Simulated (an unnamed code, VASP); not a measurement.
## One calculation of P, two programs

INCAR

```
  ALGO = Normal
  EDIFF = 1E-7
  ENCUT = 520
  GGA = PS
  ISIF = 2
  ISMEAR = 0
  ISPIN = 2
  LASPH = True
  LCHARG = True
  LELF = True
  LORBIT = 11
  LREAL = False
  LVHAR = True
  LWAVE = False
  MAGMOM = -0.07 -0.28 0.14 -0.03
  NBANDS = 22
  NELM = 150
  PREC = Accurate
  SIGMA = 0.1
```

KPOINTS

```
k-points
0
Gamma
  8 8 6
```

Contents of POSCAR:

```
P
1.0
    1.6254735952     -5.3911768097      0.0000000000
    1.6254735952      5.3911768097      0.0000000000
    0.0000000000      0.0000000000      4.4822275814
P
4
Direct
    0.9041431300      0.0958568700      0.5888151700
    0.0958568700      0.9041431300      0.4111848300
    0.5958568700      0.4041431300      0.0888151700
    0.4041431300      0.5958568700      0.9111848300
```

File input.yaml:

```yaml
crystal:
  lattice:
    - [1.6254735952, -5.3911768097, 0.0]
    - [1.6254735952, 5.3911768097, 0.0]
    - [0.0, 0.0, 4.4822275814]
  atoms:
    - { symbol: P, position: [0.90414313, 0.09585687, 0.58881517], spin: -0.07 }
    - { symbol: P, position: [0.09585687, 0.90414313, 0.41118483], spin: -0.28 }
    - { symbol: P, position: [0.59585687, 0.40414313, 0.08881517], spin: 0.14 }
    - { symbol: P, position: [0.40414313, 0.59585687, 0.91118483], spin: -0.03 }
kpoints:
  mp_grid: { grid: [8, 8, 6] }
scf:
  occupations: { method: gaussian, width: 0.1 }
  lower_state_search: "off"
hamiltonian:
  xc: pbesol
  pseudopotentials: { kind: all_electron, lapw: { basis_error: 0.001 } }
magnetization:
  spin_polarized: true
output:
  forces: true
  stress: true
  eigenvalues: true
```

Change from the starting cell: volume scaled by 0.96.

Alike in both runs: task single point; functional PBEsol; k mesh 8 × 8 × 6; occupations gaussian, width 0.1 eV; collinear spin.

|  | VASP | unnamed code |
| --- | --- | --- |
| version | VASP 6.6.1 | unnamed code |
| potentials or method | VASP PAW PBE potentials, release 64 (P), cutoff 520 eV | all-electron LAPW, scalar-relativistic |

The unnamed code gave:

| Item | Value |
| --- | --- |
| gap on the k mesh at the Fermi level (eV) | 0.04 |
| least direct gap on the mesh (eV) | 0.04 |
| pressure (GPa) | 2.7 |
| traceless stress, the component that is largest in VASP (GPa) | 0.45 |
| rms of the force components (eV/Å) | 0.377 |
| net moment per atom (μB) | 0.00 |

**Question.** Which values does VASP return?

**Answer.** gap on the k mesh at the Fermi level (eV): 0.03; least direct gap on the mesh (eV): 0.03; pressure (GPa): 2.6; traceless stress, the component that is largest in VASP (GPa): 0.46; rms of the force components (eV/Å): 0.366; net moment per atom (μB): 0.00.

VASP's potentials were made for PBE, not for PBEsol. Atom by atom the forces differ by 0.012 eV/Å (rms over components). The unnamed code ran all-electron here, and VASP with PAW potentials.

Cost of the runs:

|  | VASP | unnamed code |
| --- | --- | --- |
| wall time | not given | 120 s |
| run on | 1 core | 2 threads |
| processor | Intel Xeon 6975P-C (Granite Rapids) | Arm Neoverse V2 |
| launch command | `mpirun -np 1 vasp_std > vasp.out` | `dft run input.yaml --threads 2 --pin off --max-ram 6144MiB --backend cpu --events-out ev --progress --plain --runs-dir out` |

Each time is that of a single run on a host shared with other jobs, which can slow it. A run may also have computed things that aren't shown. The unnamed code was a development build. These times show the scale of the cost.
